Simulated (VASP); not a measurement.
Wanted: the native input for a VASP 6.6.1 run.

- Task: single point
- Functional: r2SCAN
- Potentials or basis: VASP PAW PBE potentials, release 64 (Si, O)
- Cutoff: 520 eV
- k mesh: 8 × 8 × 8
- Occupations: gaussian, width 0.05 eV
- Spin: no spin polarisation
- Dipole correction: no
- Further INCAR settings: ALGO = Normal; EDIFF = 1e-07; NBANDS = 25

SiO2:

```
CELL_PARAMETERS angstrom
-2.61092 2.61092 3.28091
2.61092 -2.61092 3.28091
2.61092 2.61092 -3.28091
ATOMIC_POSITIONS crystal
Si 0.00000 0.00000 0.00000
Si 0.75000 0.25000 0.50000
O 0.97317 0.62500 0.84817
O 0.37500 0.22317 0.34817
O 0.77683 0.12500 0.15183
O 0.87500 0.02683 0.65183
```

This cell differs from its parent crystal: ratio of the length along z to the lengths across it x 0.85, volume and fractional coordinates fixed.

The input as run:

POSCAR

```
SiO2
1.0
   -2.6109232057      2.6109232057      3.2809118857
    2.6109232057     -2.6109232057      3.2809118857
    2.6109232057      2.6109232057     -3.2809118857
Si O
2 4
Direct
    0.0000000000      0.0000000000      0.0000000000
    0.7500000000      0.2500000000      0.5000000000
    0.9731664815      0.6250000000      0.8481664815
    0.3750000000      0.2231664815      0.3481664815
    0.7768335185      0.1250000000      0.1518335185
    0.8750000000      0.0268335185      0.6518335185
```

INCAR.step1

```
  PREC = Accurate
  ENCUT = 520
  ISMEAR = 0
  SIGMA = 0.05
  LREAL = False
  LASPH = True
  NELM = 60
  NBANDS = 25
  GGA = PE
  ALGO = Normal
  EDIFF = 1E-4
  LWAVE = True
  LCHARG = False
```

INCAR.step2

```
  PREC = Accurate
  ENCUT = 520
  EDIFF = 1E-7
  ISMEAR = 0
  SIGMA = 0.05
  LREAL = False
  LASPH = True
  NELM = 60
  ALGO = Normal
  ISIF = 2
  LWAVE = False
  LCHARG = False
  METAGGA = R2SCAN
  LMIXTAU = True
  NBANDS = 25
  ISTART = 1
```

KPOINTS

```
Automatic mesh
0
Gamma
  8 8 8
```

Potentials or basis: VASP PAW PBE potentials, release 64 (Si, O).

Run with:

```sh
$ cat potpaw_PBE.64/Si/POTCAR potpaw_PBE.64/O/POTCAR > POTCAR
$ cp INCAR.step1 INCAR
$ mpirun -np 1 vasp_std > vasp.out
$ cp INCAR.step2 INCAR
$ mpirun -np 1 vasp_std > vasp.out
```

Results of the run:

- Pressure: -2.2 GPa
- Largest force: 0.256 eV/Å
- Band gap on the k mesh: 6.37 eV

Caveat: the stress differs along the axes, from -5 to 3 GPa; the PAW data sets were made with another functional, which shifts forces and pressure a little.

Wall time 7.1 min on 1 thread of AMD EPYC 9R45 96-Core Processor (Zen 5), on a shared host, peak memory 0.27 GiB.
